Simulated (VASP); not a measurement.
A run of VASP 6.6.1 is set up as follows.

POSCAR

```
SiC
1.0
    3.0803449513      0.0000000000      0.0000000000
   -1.5401724757      2.6676569803      0.0000000000
    0.0000000000      0.0000000000      7.5452725811
Si C
3 3
Direct
    0.0000000000      0.0000000000      0.0000002938
    0.3333333333      0.6666666667      0.3333336271
    0.6666666667      0.3333333333      0.6666669605
    0.0000000000      0.0000000000      0.2499997062
    0.3333333333      0.6666666667      0.5833330395
    0.6666666667      0.3333333333      0.9166663729
```

File INCAR.step1:

```
SYSTEM = SiC
PREC = Accurate ; ENCUT = 660
ISMEAR = 0 ; SIGMA = 0.01
LREAL = .FALSE. ; LASPH = .TRUE.
NELM = 120 ; NBANDS = 21
GGA = PE ; ALGO = Normal
EDIFF = 1E-5 ; LWAVE = .TRUE.
LCHARG = .FALSE. ; GGA_COMPAT = .FALSE.
```

INCAR.step2

```
SYSTEM = SiC
PREC = Accurate ; ENCUT = 660
EDIFF = 1E-6 ; ISMEAR = 0
SIGMA = 0.01 ; LREAL = .FALSE.
LASPH = .TRUE. ; NELM = 120
ALGO = Normal ; ISIF = 2
LWAVE = .FALSE. ; LCHARG = .TRUE.
METAGGA = R2SCAN ; LMIXTAU = .TRUE.
LELF = .TRUE. ; LVHAR = .TRUE.
NBANDS = 21 ; ISTART = 1
GGA_COMPAT = .FALSE.
```

Contents of KPOINTS:

```
Automatic mesh
0
G
  12 12 4
  0 0 0
```

Potentials or basis: VASP PAW PBE potentials, release 64 (Si, C).

The run is started by

```console
$ cat potpaw_PBE.64/Si/POTCAR potpaw_PBE.64/C/POTCAR > POTCAR
$ cp INCAR.step1 INCAR
$ mpirun -np 1 vasp_std > vasp.out
$ cp INCAR.step2 INCAR
$ mpirun -np 1 vasp_std > vasp.out
```

(1) What does it give for the pressure?

(2) Estimate the band gap on the k mesh.

## Answers

(1) -0.4 GPa.

(2) 1.73 eV.

Caveat: the PAW data sets were made with another functional, which shifts forces and pressure a little.

The r2SCAN single point behind this (6 atoms in its input) took 9.1 min of wall time on one MPI rank of Intel Xeon (Emerald Rapids). The host was shared with other jobs, which can slow a run.
